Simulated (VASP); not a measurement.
# TaSi10O24 (a cell with a defect) in VASP: single point with HSE06

Aim: the single point of TaSi10O24 (a cell with a defect) with HSE06.

Program: VASP 6.6.1. These are calculated values, not measurements. Logs are shortened: lines on timing, memory, paths and dates and some standing lists are left out, and cuts for length are marked.

### 1 The cell of the first run

The cell holds a defect, 35 atoms: a = 7.454 Å, b = 7.454 Å, c = 10.042 Å, α = 70.32°, β = 70.32°, γ = 71.37°.

### 2 Single point, HSE06

The input, POSCAR:

```
TaSi10O24
1.0
   -2.5104095100      4.3481568300      5.5092742100
    5.0208190300      0.0000000000      5.5092742100
    5.0208190300      8.6963136500      0.0000000000
Si Ta O
10 1 24
Direct
    0.4043794400      0.9272283800      0.0559965300
   -0.0124692100      0.0027672300      0.2888918300
    0.5168803900      0.5003618600     -0.0005840500
    0.1165470600      0.5464956700      0.4289530400
    0.6191309900      0.0729380700      0.2042849600
    0.4146841500      0.9543018900      0.5445823900
    0.9311295100      0.4313235300      0.7686826300
    0.0213207300     -0.0049281600      0.7682513300
    0.1105628800      0.5616242800      0.9369702600
    0.6163134900      0.0698105800      0.7290390400
    0.5555513900      0.5055133000      0.5010543200
    0.1425743400      0.4480533700      0.3093227000
    0.5668421300      0.9614356500      0.1130286800
    0.0678301700      0.7867907100      0.3947520400
    0.5804071400      0.3061227600      0.1239758800
    0.1908780900      0.0199653500      0.1463175900
    0.6965381500      0.6156578200      0.3349557600
    0.3302536600      0.4741962800      0.4802509600
    0.8456945100      0.9779258200      0.2008861200
    0.4469626200      0.6967533800      0.0598535700
    0.8721545700      0.1569038100      0.3798082600
    0.4734135900      0.0431441100      0.3701903400
    0.9343326800      0.5035873900      0.0614466400
    0.1060192700      0.5005738000      0.7885404100
    0.5494547700      0.9985632000      0.6214460900
    0.1165394300      0.8026840700      0.8773952100
    0.6355343500      0.2930764500      0.6626230100
    0.1828493100      0.0413262400      0.6104146200
    0.7059577200      0.5235744600      0.8539518200
    0.3439979000      0.4730415700      0.9482434500
    0.8318027400      0.9439507600      0.7523187500
    0.4494507400      0.7172787900      0.5911357000
    0.9589880200      0.1895531800      0.8290498000
    0.4444728600      0.0455367900      0.8815903000
    0.9496192600      0.4927651400      0.5934307900
```

The input, INCAR.step1:

```
PREC     = Accurate       # precision mode
ENCUT    = 520            # plane-wave cutoff, eV
EDIFF    = 1E-5           # SCF threshold, eV
ISMEAR   = -1             # smearing method
SIGMA    = 0.01           # smearing width, eV
LREAL    = Auto         
LASPH    = True           # aspherical terms in the spheres
NELM     = 120            # most SCF steps
ALGO     = Normal         # electronic algorithm
ISIF     = 2              # what is computed and relaxed
LWAVE    = True           # write WAVECAR
GGA      = PE             # functional
NELECT   = 198.0        
NBANDS   = 120            # bands
GGA_COMPAT= False
```

The input, INCAR.step2:

```
PREC     = Accurate       # precision mode
ENCUT    = 520            # plane-wave cutoff, eV
EDIFF    = 1E-6           # SCF threshold, eV
ISMEAR   = -1             # smearing method
SIGMA    = 0.01           # smearing width, eV
LREAL    = Auto         
LASPH    = True           # aspherical terms in the spheres
NELM     = 120            # most SCF steps
ALGO     = Normal         # electronic algorithm
ISIF     = 2              # what is computed and relaxed
LWAVE    = False          # write WAVECAR
LCHARG   = True           # write CHGCAR
GGA      = PE             # functional
LHFCALC  = True           # exact exchange
HFSCREEN = 0.2079         # screening, 1/A
PRECFOCK = Fast         
LELF     = True           # ELF
LVHAR    = True         
ISTART   = 1            
NELECT   = 198.0        
NBANDS   = 120            # bands
GGA_COMPAT= False
```

The input, KPOINTS:

```
Automatic mesh
0
Gamma
  1 1 1
  0.25 0.25 0.25
```

Potentials or basis: VASP PAW PBE potentials, release 64 (Si, Ta_pv, O).

Started as:

```bash
> cat potpaw_PBE.64/Si/POTCAR potpaw_PBE.64/Ta_pv/POTCAR potpaw_PBE.64/O/POTCAR > POTCAR
> cp INCAR.step1 INCAR
> mpirun -np 1 vasp_std > vasp.out
> cp INCAR.step2 INCAR
> mpirun -np 1 vasp_std > vasp.out
```

OUTCAR:

```text
PREC = Accurate
   ENCUT = 520
   EDIFF = 1E-6
   ISMEAR = -1
   LREAL = Auto
   LASPH = True
   NELM = 120
   ISIF = 2
   GGA = PE
   LHFCALC = True
   HFSCREEN = 0.2079
   PRECFOCK = Fast
   ISTART = 1
   NELECT = 198.0

 ion  position               nearest neighbor table
   1  0.404  0.927  0.056-  16 1.61  13 1.62  20 1.63  34 1.65  10 3.10   5 3.12
   2  0.988  0.003  0.289-  21 1.56  14 1.66  19 1.67  16 1.70   5 2.98
   3  0.517  0.500  0.999-  15 1.62  30 1.63  20 1.64  29 1.66
   4  0.117  0.546  0.429-  12 1.54  14 1.65  18 1.71  35 1.71   7 3.15
   5  0.619  0.073  0.204-  19 1.60  13 1.63  15 1.63  22 1.64   2 2.98   1 3.12
   6  0.415  0.954  0.545-  22 1.61  25 1.62  32 1.62  28 1.63   8 3.03  11 3.30
   7  0.931  0.431  0.769-  35 1.63  24 1.64  29 1.65  33 1.66   9 3.01   8 3.10   4 3.15
   8  0.021  0.995  0.768-  26 1.61  33 1.63  28 1.64  31 1.64  10 3.03   6 3.03   9 3.07   7 3.10

   9  0.111  0.562  0.937-  23 1.54  30 1.68  26 1.70  24 1.71   7 3.01   8 3.07
  10  0.616  0.070  0.729-  27 1.60  25 1.62  31 1.63  34 1.63   8 3.03   1 3.10  11 3.28
  11  0.556  0.506  0.501-  17 1.73  18 1.85  32 1.90  27 1.95  10 3.28   6 3.30
  12  0.143  0.448  0.309-   4 1.54
  13  0.567  0.961  0.113-   1 1.62   5 1.63
  14  0.068  0.787  0.395-   4 1.65   2 1.66
  15  0.580  0.306  0.124-   3 1.62   5 1.63
  16  0.191  0.020  0.146-   1 1.61   2 1.70
  17  0.697  0.616  0.335-  11 1.73
  18  0.330  0.474  0.480-   4 1.71  11 1.85
  19  0.846  0.978  0.201-   5 1.60   2 1.67
  20  0.447  0.697  0.060-   1 1.63   3 1.64
  21  0.872  0.157  0.380-   2 1.56
  22  0.473  0.043  0.370-   6 1.61   5 1.64
  23  0.934  0.504  0.061-   9 1.54
  24  0.106  0.501  0.789-   7 1.64   9 1.71
  25  0.549  0.999  0.621-  10 1.62   6 1.62
  26  0.117  0.803  0.877-   8 1.61   9 1.70
  27  0.636  0.293  0.663-  10 1.60  11 1.95
  28  0.183  0.041  0.610-   6 1.63   8 1.64
  29  0.706  0.524  0.854-   7 1.65   3 1.66
  30  0.344  0.473  0.948-   3 1.63   9 1.68
  31  0.832  0.944  0.752-  10 1.63   8 1.64
  32  0.449  0.717  0.591-   6 1.62  11 1.90
  33  0.959  0.190  0.829-   8 1.63   7 1.66
  34  0.444  0.046  0.882-  10 1.63   1 1.65
  35  0.950  0.493  0.593-   7 1.63   4 1.71

  LATTYP: Found a base centered monoclinic cell.
 ALAT       =    12.1085520629
 B/A-ratio  =     0.7181959996
 C/A-ratio  =     0.8293013073
 COS(beta)  =    -0.4146506542

  Lattice vectors:

 A1 = (   2.5104095100,  -4.3481568300,  -5.5092742100)
 A2 = (  -5.0208190300,   0.0000000000,  -5.5092742100)
 A3 = (   5.0208190300,   8.6963136500,   0.0000000000)
[... 181 lines left out ...]
   NUPDOWN=      -1.0000    fix difference up-down
   EMIN   =  10.00;   EMAX   =-10.00  energy-range for DOS
   EFERMI =   0.00;   METHOD = LEGACY
   ISMEAR =    -1;   SIGMA  =   0.01  broadening in eV -4-tet -1-fermi 0-gaus
   EFERMI_NEDOS =   21; number of points for ismear=-14 and -15
   IALGO  =     38    algorithm
   IMIX   =      1    mixing-type and parameters
     AMIX     =   0.40;   BMIX     =  1.00
     AMIX_MAG =   1.60;   BMIX_MAG =  1.00
  volume/ion in A,a.u.               =      13.75        92.76
  Fermi-wavevector in a.u.,A,eV,Ry     =   1.217732  2.301180 20.175700  1.482872
  Thomas-Fermi vector in A             =   2.353043
   LORBIT       =      0    0 simple, 1 ext, 2 COOP (PROOUT), +10 PAW based schemes
   GGA     = PE    functional components
   LHFCALC =     T    Hartree Fock is set to
   PRECFOCK=fast      Normal, Fast or Accurate (Low or Medium for compatibility)
   ENCUT4O =  -1.0   cutoff for four orbital integrals eV
   NKREDX  =     1    reduce k-point grid by
   NKREDY  =     1    reduce k-point grid by
   NKREDZ  =     1    reduce k-point grid by
   AEXX    =    0.2500 exact exchange contribution
   HFSCREEN=    0.2079 screening length (either q_TF or 0.3 A-1)
   HFSCREENC=   0.2079 screening length for correlation (either q_TF or 0.3 A-1)
   ENCUTFOCK=  -1.0 apply spherical cutoff to Coloumb kernel
   IVDW    =     0    specifies the selected vdW correction
   LEPSILON=     F    determine dielectric tensor
   LRPA    =     F    only Hartree local field effects (RPA)
 non-spin polarized calculation
  energy-cutoff  :      520.00
  volume of cell :      481.10
 maximum number of plane-waves:     12934
 NGX is ok and might be reduce to    56
  NGX = 30; NGY = 30; NGZ = 40

 number of electron     197.9999985 magnetization

 Free energy of the ion-electron system (eV)
  ---------------------------------------------------
  ext. energy  EPLUGINS =         0.00000000
  ---------------------------------------------------
  free energy    TOTEN  =      -330.18616647 eV

  energy without entropy =     -330.18616647  energy(sigma->0) =     -330.18616647

 E-fermi :   1.6399     XC(G=0):  -7.4845

 val. band max:        1.3166350993   @ k =   0.2500   0.2500   0.2500
 cond. band min:       5.7194984465   @ k =   0.2500   0.2500   0.2500
 fundamental gap:      4.4028633472
 Fermi energy:         1.6399210442

 k-point     1 :       0.2500    0.2500    0.2500
  band No.  band energies     occupation
      1     -36.1600      2.00000
      2     -36.0989      2.00000
      3     -36.0512      2.00000
      4     -22.3407      2.00000
      5     -21.8689      2.00000
      6     -21.7702      2.00000
[... 103 lines left out ...]
    110       9.2855      0.00000
    111       9.3964      0.00000
 [bands above 111 left out]

------------------------ aborting loop because EDIFF is reached ----------------------------------------

  FORCE on cell =-STRESS in cart. coord.  units (eV):
  Direction    XX          YY          ZZ          XY          YZ          ZX
  --------------------------------------------------------------------------------------
  -------------------------------------------------------------------------------------
  Total        1.6501243     13.2965535      7.0821576     -1.6667251     -0.4023039      4.4809901
  in kB        5.4953215     44.2808064     23.5853336     -5.5506061     -1.3397714     14.9228034
  external PRESSURE =      24.4538205 kB  Pullay stress =       0.0000000 kB

 VOLUME and BASIS-vectors are now :
 -----------------------------------------------------------------------------
  energy-cutoff  :      520.00
  volume of cell :      481.10
      direct lattice vectors                 reciprocal lattice vectors
    -2.510409510  4.348156830  5.509274210    -0.099585346  0.057495626  0.090756056
     5.020819030  0.000000000  5.509274210     0.099585346 -0.057495626  0.090756056
     5.020819030  8.696313650  0.000000000     0.049792673  0.086243439 -0.045378028

 POSITION                                       TOTAL-FORCE (eV/Angst)
 -----------------------------------------------------------------------------------
      3.92144      2.24527      7.33619        -0.018639      0.021951      0.052483
     -1.01474      6.80623      5.45582        -0.033228     -0.039084     -0.032106
      6.23253     10.93871      5.60427         0.012825      0.065918     -0.020028
      4.60497      4.23708      3.65288        -0.067763      0.021045      0.021541
     -0.16239      4.46860      3.81280        -0.025181     -0.057065     -0.006613
      6.48460      6.53897      7.54212        -0.000708     -0.003212      0.004134
[... 27 lines left out ...]
      3.53913      9.59922      2.69960        -0.269701      0.244115      0.086181
      3.06966      9.28975      7.94649        -0.099006      0.267124      0.207907
 -----------------------------------------------------------------------------------
    total drift:                                0.022306     -0.001428      0.003148

  FREE ENERGIE OF THE ION-ELECTRON SYSTEM (eV)
  ---------------------------------------------------
  free  energy   TOTEN  =      -330.1861664656 eV

  energy  without entropy=     -330.1861664656  energy(sigma->0) =     -330.18616647
```

Run time: 15 min. Hardware: 1 thread of Intel Xeon Platinum 8375C at 2.90GHz (Ice Lake), shared host; peak memory 0.75 GiB.

Results:

```
Free energy   : -330.1862 eV
Largest force : 0.759 eV/Å
```

Forces on the atoms (eV/Å):
```
Si  -0.019  0.022  0.052
Si  -0.033 -0.039 -0.032
Si   0.013  0.066 -0.020
Si  -0.068  0.021  0.022
Si  -0.025 -0.057 -0.007
Si  -0.001 -0.003  0.004
Si  -0.011 -0.063 -0.054
Si  -0.027  0.025  0.000
Si   0.002  0.022  0.003
Si  -0.035 -0.023 -0.026
Ta   0.041 -0.222  0.237
O    0.538  0.435  0.230
O    0.321 -0.106 -0.076
O   -0.174 -0.245 -0.107
O   -0.154 -0.200 -0.127
O   -0.169  0.191 -0.147
O    0.335  0.361 -0.577
O    0.116 -0.076  0.120
O    0.485  0.159  0.050
O   -0.055 -0.192  0.135
O   -0.585 -0.131 -0.165
O   -0.199  0.223  0.024
O   -0.393 -0.233  0.577
O    0.336  0.085 -0.341
O    0.208 -0.011 -0.075
O   -0.081 -0.348 -0.231
O   -0.160 -0.193 -0.316
O   -0.111  0.432 -0.119
O   -0.153  0.227 -0.116
O    0.304  0.032  0.114
O    0.344 -0.054  0.281
O   -0.051 -0.279  0.253
O   -0.170 -0.338  0.142
O   -0.270  0.244  0.086
O   -0.099  0.267  0.208
```

Caveat: the k points lie up to 0.92 Å⁻¹ apart; the cell carries a net charge on a neutralising background, which shifts energy and pressure; the cell is charged against a uniform background, so pressure and absolute levels hang on convention; the PAW data sets were made with another functional, which shifts forces and pressure a little; spin-orbit coupling is left out, which moves the levels of the heavy elements.
